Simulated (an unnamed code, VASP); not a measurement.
# Pt: VASP beside the unnamed code

Contents of INCAR:

```
SYSTEM = Pt
PREC = Accurate ; ENCUT = 520
EDIFF = 1E-6 ; ISMEAR = 0
SIGMA = 0.15 ; LREAL = .False.
LASPH = .True. ; NELM = 80
ALGO = Fast ; ISIF = 2
LWAVE = .False. ; LCHARG = .True.
GGA = PE ; LELF = .True.
LVHAR = .True. ; NBANDS = 39
```

KPOINTS

```
regular mesh
0
Gamma
  14 14 5
  0 0 0
```

POSCAR

```
Pt
1.0
   -3.1627959429      0.0000000000      0.0000000000
    0.0000000000     -3.1627959429      0.0000000000
    0.0000000000      0.0000000000     11.6883878288
Pt
6
Direct
    0.5000000000      0.5000000000      0.0676347207
    0.0000000000      0.0000000000      0.7441172239
    0.5000000000      0.5000000000      0.3382277220
    0.0000000000      0.0000000000      0.2029312213
    0.5000000000      0.5000000000      0.6088207233
    0.0000000000      0.0000000000      0.4735242226
```

Input for the unnamed code:

```yaml
crystal:
  lattice:
    - [-3.1627959429, 0.0, 0.0]
    - [0.0, -3.1627959429, 0.0]
    - [0.0, 0.0, 11.6883878288]
  atoms:
    - { symbol: Pt, position: [0.5, 0.5, 0.0676347207] }
    - { symbol: Pt, position: [0.0, 0.0, 0.7441172239] }
    - { symbol: Pt, position: [0.5, 0.5, 0.338227722] }
    - { symbol: Pt, position: [0.0, 0.0, 0.2029312213] }
    - { symbol: Pt, position: [0.5, 0.5, 0.6088207233] }
    - { symbol: Pt, position: [0.0, 0.0, 0.4735242226] }
basis:
  ecutwfc: 420
kpoints:
  mp_grid: { grid: [14, 14, 5] }
hamiltonian:
  xc: pbe
  pseudopotentials: { kind: paw, paw: { folder: soft_1 } }
scf:
  occupations: { method: gaussian, width: 0.15 }
output:
  forces: true
  stress: true
  eigenvalues: true
```

Alike in both runs: task single point; functional PBE; k mesh 14 × 14 × 5; occupations gaussian, width 0.15 eV; no spin polarisation.

|  | VASP | unnamed code |
| --- | --- | --- |
| version | VASP 6.6.1 | unnamed code |
| potentials or method | VASP PAW PBE potentials, release 64 (Pt) | scalar-relativistic, plane waves, PAW |
| plane-wave cutoff (eV) | 520 | 420 |
| valence electrons in the cell | 60 | 108 |

```csv
,VASP,unnamed code,unnamed code less VASP
gap on the k mesh at the Fermi level (eV),none,none,-
pressure (GPa),-7.3,-7.0,+0.30
"traceless stress, the component that is largest in VASP (GPa)",2.49,2.48,-0.009
rms of the force components (eV/Å),0.150,0.149,-0.0004
```

Atom by atom the forces differ by 0.007 eV/Å (rms over components). A gap of «none» marks a metal or a gap that the smearing closes. VASP's potentials hold 60 valence electrons a cell and the unnamed code's 108, so a difference there can come from the potentials and not from the codes.

Neither program's run includes spin-orbit coupling.

Cost of the runs:

- unnamed code: 47 s of wall time on 2 threads of an Arm Neoverse N1, started by `dft run input.yaml --threads 2 --pin off --max-ram 4096MiB --backend cpu --events-out ev --progress --plain --runs-dir out`.

Each time is that of a single run on a shared host, so it is rough. A time includes anything else that the run computed. The unnamed code was a development build. These times show the scale of the cost.
